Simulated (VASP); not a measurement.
# SiWSN2 (P4/mmm) in VASP: single point with PBE

Aim: the single point of SiWSN2 with PBE.

Everything below comes from runs of VASP 6.6.1. Logs are shortened: lines on timing, memory, paths and dates and some standing lists are left out, and cuts for length are marked.

## Step 1: The cell of the first run

Symmetry: P4/mmm, No. 123, tetragonal system. Conventional cell: a = 4.166 Å, b = 4.166 Å, c = 4.296 Å, α = 90.00°, β = 90.00°, γ = 90.00°. Within 2.8 Å of Si (site symmetry 4/mmm) lie 4 N at 2.08 Å and 2 W at 2.15 Å. Within 2.8 Å of W (site symmetry 4/mmm) lie 2 Si at 2.15 Å. S (site symmetry 4/mmm) has 4 W at 2.95 Å and 8 N at 2.99 Å and 8 Si at 3.65 Å within 3.9 Å. Within 2.8 Å of N (site symmetry mmm) lie 2 Si at 2.08 Å.

The cell was generated, and may not be a known phase.

## Step 2: Single point, PBE, collinear spin, ferromagnetic start

The input, INCAR:

```
PREC = Accurate
ENCUT = 600
EDIFF = 1E-6
ISMEAR = 0
SIGMA = 0.1
LREAL = False
LASPH = True
NELM = 200
ALGO = Normal
ISIF = 2
LWAVE = False
LCHARG = False
ISPIN = 2
MAGMOM = 0.03 0.77 0.37 0.57 0.57
LORBIT = 11
LMAXMIX = 4
GGA = PE
NBANDS = 29
GGA_COMPAT = False
```

The input, KPOINTS:

```
Automatic mesh
0
Gamma
  4 4 4
```

The input, POSCAR:

```
SiWSN2
1.0
    4.1655775900      0.0000000000      0.0000000000
    0.0000000000      4.1655775900      0.0000000000
    0.0000000000      0.0000000000      4.2957686300
Si W S N
1 1 1 2
Direct
    0.5000000000      0.5000000000      0.5000000000
    0.5000000000      0.5000000000      0.0000000000
    0.0000000000      0.0000000000      0.0000000000
    0.5000000000      0.0000000000      0.5000000000
    0.0000000000      0.5000000000      0.5000000000
```

Potentials or basis: VASP PAW PBE potentials, release 64 (Si, W_sv, S, N).

The run is started by

```console
> cat potpaw_PBE.64/Si/POTCAR potpaw_PBE.64/W_sv/POTCAR potpaw_PBE.64/S/POTCAR potpaw_PBE.64/N/POTCAR > POTCAR
> mpirun -np 1 vasp_std > vasp.out
```

OUTCAR:

```text
PREC = Accurate
   ENCUT = 600
   EDIFF = 1E-6
   ISMEAR = 0
   LREAL = False
   LASPH = True
   NELM = 200
   ISIF = 2
   ISPIN = 2
   LORBIT = 11
   GGA = PE

 ion  position               nearest neighbor table
   1  0.500  0.500  0.500-   4 2.08   5 2.08   4 2.08   5 2.08   2 2.15   2 2.15
   2  0.500  0.500  0.000-   1 2.15   1 2.15   3 2.95   3 2.95   3 2.95   3 2.95
   3  0.000  0.000  0.000-   2 2.95   2 2.95   2 2.95   2 2.95
   4  0.500  0.000  0.500-   1 2.08   1 2.08
   5  0.000  0.500  0.500-   1 2.08   1 2.08

  LATTYP: Found a simple tetragonal cell.
 ALAT       =     4.1655775900
 C/A-ratio  =     1.0312540187

  Lattice vectors:

 A1 = (   4.1655775900,   0.0000000000,   0.0000000000)
 A2 = (   0.0000000000,   4.1655775900,   0.0000000000)
 A3 = (   0.0000000000,   0.0000000000,   4.2957686300)

Analysis of symmetry for initial positions (statically):
=====================================================================
 Subroutine PRICEL returns:
 Original cell was already a primitive cell.

 Routine SETGRP: Setting up the symmetry group for a
 simple tetragonal supercell.

 Subroutine GETGRP returns: Found 16 space group operations
 (whereof 16 operations were pure point group operations)
 out of a pool of 16 trial point group operations.

The static configuration has the point symmetry D_4h.

Analysis of symmetry for dynamics (positions and initial velocities):
=====================================================================
 Subroutine PRICEL returns:
 Original cell was already a primitive cell.

 Routine SETGRP: Setting up the symmetry group for a
 simple tetragonal supercell.

 Subroutine GETGRP returns: Found 16 space group operations
 (whereof 16 operations were pure point group operations)
 out of a pool of 16 trial point group operations.

The dynamic configuration has the point symmetry D_4h.

Analysis of structural, dynamic, and magnetic symmetry:
=====================================================================
 Subroutine PRICEL returns:
 Original cell was already a primitive cell.

 Routine SETGRP: Setting up the symmetry group for a
 simple tetragonal supercell.

 Subroutine GETGRP returns: Found 16 space group operations
 (whereof 16 operations were pure point group operations)
 out of a pool of 16 trial point group operations.

The overall configuration has the point symmetry D_4h.

 Subroutine INISYM returns: Found 16 space group operations
 (whereof 16 operations are pure point group operations),
 and found     1 'primitive' translations

----------------------------------------------------------------------------------------

                                     Primitive cell

  volume of cell :      74.5403

  direct lattice vectors                    reciprocal lattice vectors
     4.165577590  0.000000000  0.000000000     0.240062747  0.000000000  0.000000000
     0.000000000  4.165577590  0.000000000     0.000000000  0.240062747  0.000000000
     0.000000000  0.000000000  4.295768630     0.000000000  0.000000000  0.232787211

  length of vectors
     4.165577590  4.165577590  4.295768630     0.240062747  0.240062747  0.232787211

  position of ions in fractional coordinates (direct lattice)
     0.500000000  0.500000000  0.500000000
     0.500000000  0.500000000  0.000000000
     0.000000000  0.000000000  0.000000000
     0.500000000  0.000000000  0.500000000
     0.000000000  0.500000000  0.500000000

  ion indices of the primitive-cell ions
   primitive index   ion index
                 1           1
                 2           2
                 3           3
                 4           4
                 5           5

----------------------------------------------------------------------------------------

 KPOINTS: Automatic mesh

Automatic generation of k-mesh.
 Grid dimensions read from file:
 generate k-points for:    4    4    4

 Generating k-lattice:

  Cartesian coordinates                     Fractional coordinates (reciprocal lattice)
     0.060015687  0.000000000  0.000000000     0.250000000  0.000000000  0.000000000
     0.000000000  0.060015687  0.000000000     0.000000000  0.250000000  0.000000000
     0.000000000  0.000000000  0.058196803     0.000000000  0.000000000  0.250000000

  Length of vectors
     0.060015687  0.060015687  0.058196803

  Shift w.r.t. Gamma in fractional coordinates (k-lattice)
     0.000000000  0.000000000  0.000000000

 Subroutine IBZKPT returns following result:
 ===========================================

 Found     18 irreducible k-points:

 Following reciprocal coordinates:
            Coordinates               Weight
  0.000000  0.000000  0.000000      1.000000
  0.250000  0.000000  0.000000      4.000000
  0.500000  0.000000  0.000000      2.000000
  0.250000  0.250000  0.000000      4.000000
  0.500000  0.250000  0.000000      4.000000
  0.500000  0.500000  0.000000      1.000000
[... 10 lines left out ...]
  0.500000  0.250000  0.500000      4.000000
  0.500000  0.500000  0.500000      1.000000
   k-points           NKPTS =     18   k-points in BZ     NKDIM =     18   number of bands    NBANDS=     29
   number of dos      NEDOS =    301   number of ions     NIONS =      5
   total plane-waves  NPLWV =  46656
   dimension x,y,z NGX =    36 NGY =   36 NGZ =   36
   dimension x,y,z NGXF=    72 NGYF=   72 NGZF=   72
   ions per type =               1   1   1   2
   NGX,Y,Z   is equivalent  to a cutoff of  14.37, 14.37, 13.93 a.u.
   NGXF,Y,Z  is equivalent  to a cutoff of  28.73, 28.73, 27.86 a.u.
 SYSTEM =  unknown system
   PREC   = accura    normal or accurate (medium, high low for compatibility)
   ISTART =      0    job   : 0-new  1-cont  2-samecut
   ICHARG =      2    charge: 1-file 2-atom 10-const
   ISPIN  =      2    spin polarized calculation?
   LNONCOLLINEAR =      F non collinear calculations
   LSORBIT =      F    spin-orbit coupling
   LASPH  =      T    aspherical Exc in radial PAW
   ENCUT  =  600.0 eV  44.10 Ry    6.64 a.u.   8.32  8.32  8.58*2*pi/ulx,y,z
   NELM   =    200;   NELMIN=  2; NELMDL= -5     # of ELM steps
   EDIFF  = 0.1E-05   stopping-criterion for ELM
   LREAL  =      F    real-space projection
   EDIFFG = 0.1E-04   stopping-criterion for IOM
   NSW    =      0    number of steps for IOM
   IBRION =     -1    ionic relax: 0-MD 1-quasi-New 2-CG
   NFREE  =      0    steps in history (QN), initial steepest desc. (CG)
   ISIF   =      2    stress and relaxation
   ISYM   =      2    0-nonsym 1-usesym 2-fastsym
   POTIM  = 0.5000    time-step for ionic-motion
   TEBEG  =    0.0;   TEEND  =   0.0 temperature during run
   PSTRESS=    0.0 pullay stress
   NELECT =      34.0000    total number of electrons
   NUPDOWN=      -1.0000    fix difference up-down
   EMIN   =  10.00;   EMAX   =-10.00  energy-range for DOS
   EFERMI =   0.00;   METHOD = LEGACY
   ISMEAR =     0;   SIGMA  =   0.10  broadening in eV -4-tet -1-fermi 0-gaus
   EFERMI_NEDOS =   21; number of points for ismear=-14 and -15
   IALGO  =     38    algorithm
   IMIX   =      4    mixing-type and parameters
     AMIX     =   0.40;   BMIX     =  1.00
     AMIX_MAG =   1.60;   BMIX_MAG =  1.00
  volume/ion in A,a.u.               =      14.91       100.60
  Fermi-wavevector in a.u.,A,eV,Ry     =   1.260194  2.381421 21.607256  1.588089
  Thomas-Fermi vector in A             =   2.393716
   LORBIT       =     11    0 simple, 1 ext, 2 COOP (PROOUT), +10 PAW based schemes
   GGA     = PE    functional components
   LHFCALC =     F    Hartree Fock is set to
   AEXX    =    0.0000 exact exchange contribution
   IVDW    =     0    specifies the selected vdW correction
   LEPSILON=     F    determine dielectric tensor
   LRPA    =     F    only Hartree local field effects (RPA)
 spin polarized calculation
 Gauss-broadening in eV      SIGMA  =   0.10
  energy-cutoff  :      600.00
  volume of cell :       74.54
 maximum number of plane-waves:      2517
 NGX is ok and might be reduce to    36

 number of electron      34.0000002 magnetization       3.0923978

 Free energy of the ion-electron system (eV)
  ---------------------------------------------------
  ext. energy  EPLUGINS =         0.00000000
  ---------------------------------------------------
  free energy    TOTEN  =       -27.76362121 eV

  energy without entropy =      -27.75096658  energy(sigma->0) =      -27.75729389

 E-fermi :   5.7380     XC(G=0): -10.8806

 val. band max:        5.7044697620   @ k =   0.2500   0.2500   0.0000
 cond. band min:       5.7491900767   @ k =   0.5000   0.0000   0.5000
 fundamental gap:      0.0447203147
 Fermi energy:         5.7380419423

 spin component 1

 k-point     1 :       0.0000    0.0000    0.0000
  band No.  band energies     occupation
      1     -68.9336      1.00000
      2     -33.3223      1.00000
      3     -33.3223      1.00000
      4     -33.2790      1.00000
      5      -9.9567      1.00000
      6      -7.3155      1.00000
[... 543 lines left out ...]
      6      -8.2189      1.00000
[... 21 lines left out ...]
     28      16.4205      0.00000
     29      16.4205      0.00000
 Fermi energy:         5.7380419423

 spin component 2

 k-point     1 :       0.0000    0.0000    0.0000
  band No.  band energies     occupation
      1     -68.4088      1.00000
      2     -32.6872      1.00000
      3     -32.5543      1.00000
      4     -32.5543      1.00000
      5      -9.3203      1.00000
      6      -6.4171      1.00000
[... 565 lines left out ...]
     28      16.7759      0.00000
     29      16.7759      0.00000

------------------------ aborting loop because EDIFF is reached ----------------------------------------

  FORCE on cell =-STRESS in cart. coord.  units (eV):
  Direction    XX          YY          ZZ          XY          YZ          ZX
  --------------------------------------------------------------------------------------
  -------------------------------------------------------------------------------------
  Total      -13.8793000    -13.8793000     22.3153451      0.0000000     -0.0000000      0.0000000
  in kB     -298.3230473   -298.3230473    479.6482351      0.0000000     -0.0000000      0.0000000
  external PRESSURE =     -38.9992865 kB  Pullay stress =       0.0000000 kB

 VOLUME and BASIS-vectors are now :
 -----------------------------------------------------------------------------
  energy-cutoff  :      600.00
  volume of cell :       74.54
      direct lattice vectors                 reciprocal lattice vectors
     4.165577590  0.000000000  0.000000000     0.240062747  0.000000000  0.000000000
     0.000000000  4.165577590  0.000000000     0.000000000  0.240062747  0.000000000
     0.000000000  0.000000000  4.295768630     0.000000000  0.000000000  0.232787211

 POSITION                                       TOTAL-FORCE (eV/Angst)
 -----------------------------------------------------------------------------------
      2.08279      2.08279      2.14788         0.000000      0.000000      0.000000
      2.08279      2.08279      0.00000         0.000000      0.000000      0.000000
      0.00000      0.00000      0.00000         0.000000      0.000000      0.000000
      2.08279      0.00000      2.14788         0.000000      0.000000      0.000000
      0.00000      2.08279      2.14788         0.000000      0.000000      0.000000
 -----------------------------------------------------------------------------------
    total drift:                                0.000000      0.000000      0.000000

  FREE ENERGIE OF THE ION-ELECTRON SYSTEM (eV)
  ---------------------------------------------------
  free  energy   TOTEN  =       -27.7636212050 eV

  energy  without entropy=      -27.7509665823  energy(sigma->0) =      -27.75729389

 total charge

# of ion       s       p       d       tot
------------------------------------------
    1        0.786   0.852   0.000   1.638
    2        2.358   6.139   3.536  12.034
    3        1.392   2.136   0.000   3.528
    4        1.330   2.091   0.000   3.421
    5        1.330   2.091   0.000   3.421
--------------------------------------------------
tot          7.197  13.308   3.536  24.041

 magnetization (x)

# of ion       s       p       d       tot
------------------------------------------
    1        0.005   0.014   0.000   0.020
    2        0.052   0.021   1.070   1.142
    3        0.016   0.225   0.000   0.241
    4        0.018   0.432   0.000   0.450
    5        0.018   0.432   0.000   0.450
--------------------------------------------------
tot          0.109   1.123   1.070   2.302
```

Wall time 2.1 min (1 thread of Intel Xeon 8481C, shared host); peak memory 0.29 GiB.

Results:

- Free energy: -27.7636 eV
- Pressure: -3.9 GPa
- Net moment: 3.09 μB per cell
- Site moments: Si +0.02; W +1.14; S +0.24; N +0.45 μB
- Valence electrons inside the program's atomic spheres: Si 1.64; W 12.03; S 3.53; N 3.42

Stress tensor (GPa, compression positive):
```
-29.83   0.00   0.00
  0.00 -29.83   0.00
  0.00   0.00  47.96
```

Levels at points of the mesh, in eV from the Fermi level:
Spin up:
| k point | band 15 | band 16 | band 17 | band 18 | band 19 | band 20 | band 21 | band 22 |
| --- | --- | --- | --- | --- | --- | --- | --- | --- |
| (0.00, 0.00, 0.00) | -1.55 | -1.32 | -1.23 | -0.80 | -0.45 | -0.45 | -0.20 | 0.05 |
| (0.50, 0.00, 0.00) | -1.68 | -1.47 | -1.15 | -0.47 | 0.35 | 1.15 | 2.53 | 2.85 |
| (0.50, 0.50, 0.00) | -1.69 | -1.67 | -0.43 | 0.22 | 0.53 | 1.06 | 1.14 | 1.14 |
| (0.00, 0.00, 0.50) | -1.77 | -1.77 | -1.31 | -1.31 | -0.69 | 0.65 | 0.65 | 1.02 |
| (0.50, 0.00, 0.50) | -2.18 | -0.83 | -0.57 | 0.01 | 0.68 | 0.84 | 1.80 | 2.52 |
| (0.50, 0.50, 0.50) | -1.42 | -0.40 | -0.34 | 0.02 | 0.09 | 0.09 | 0.17 | 0.30 |
Spin down:
```tsv
k point	band 11	band 12	band 13	band 14	band 15	band 16	band 17	band 18	band 19	band 20
(0.00, 0.00, 0.00)	-4.04	-1.98	-1.98	-0.90	-0.74	-0.74	-0.22	0.02	0.76	0.77
(0.50, 0.00, 0.00)	-3.82	-3.69	-2.43	-1.10	-0.64	-0.45	0.34	0.40	1.44	1.82
(0.50, 0.50, 0.00)	-2.72	-2.72	-1.89	-1.87	-1.08	-0.92	1.15	1.32	1.55	1.72
(0.00, 0.00, 0.50)	-2.62	-2.24	-2.13	-2.13	-1.19	-0.99	0.14	0.35	0.35	1.52
(0.50, 0.00, 0.50)	-3.84	-3.22	-2.67	-1.94	-0.59	0.10	0.18	1.47	1.53	1.61
(0.50, 0.50, 0.50)	-4.42	-3.90	-1.63	-0.57	-0.57	0.35	0.35	0.52	1.07	1.28
```

Caveat: the k points lie up to 0.38 Å⁻¹ apart; spin-orbit coupling is left out, which moves the levels of the heavy elements.
